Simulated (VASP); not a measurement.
Input of a VASP 6.6.1 run:

The input INCAR:

```
SYSTEM = NaTmI4
PREC = Accurate ; ENCUT = 500
EDIFF = 1E-6 ; ISMEAR = 0
SIGMA = 0.1 ; LREAL = .False.
LASPH = .True. ; NELM = 200
ALGO = Normal ; ISIF = 2
LWAVE = .False. ; LCHARG = .False.
GGA = PE ; NBANDS = 31
GGA_COMPAT = .False. ; LMAXMIX = 6
```

The input KPOINTS:

```
Automatic mesh
0
Gamma
  8 8 8
  0 0 0
```

File POSCAR:

```
NaTmI4
1.0
    0.0000000000      5.0056914244      5.0056914244
    5.0056914244      0.0000000000      5.0056914244
    5.0056914244      5.0056914244      0.0000000000
Na Tm I
1 1 4
Direct
    0.2500000000      0.2500000000      0.2500000000
    0.0000000000      0.0000000000      0.0000000000
    0.6255264082      0.1234207753      0.6255264082
    0.6255264082      0.6255264082      0.1234207753
    0.6255264082      0.6255264082      0.6255264082
    0.1234207753      0.6255264082      0.6255264082
```

Potentials or basis: VASP PAW PBE potentials, release 64 (Na_pv, Tm_3, I), 4f in core.

The run is started by

```console
$ cat potpaw_PBE.64/Na_pv/POTCAR potpaw_PBE.64/Tm_3/POTCAR potpaw_PBE.64/I/POTCAR > POTCAR
$ mpirun -np 1 vasp_std > vasp.out
```

Problem. Predict the pressure.

Solution. 0.0 GPa.

Problem. Estimate the band gap on the k mesh.

Solution. Zero (bands 22 and 23 overlap by 0.32 eV).

Caveat: spin-orbit coupling is left out, which moves the levels of the heavy elements; the 4f electrons are frozen in the core, so they carry no moment and show no levels; the run has no spin polarisation. Spin polarisation is off, so any magnetic state and its effect on volume and gap are missing.

Cost: the PBE single point behind this (6 atoms in its input) needed 3 min on one MPI rank of AMD EPYC 9R45 (Zen 5). The host was shared, so the time is rough.
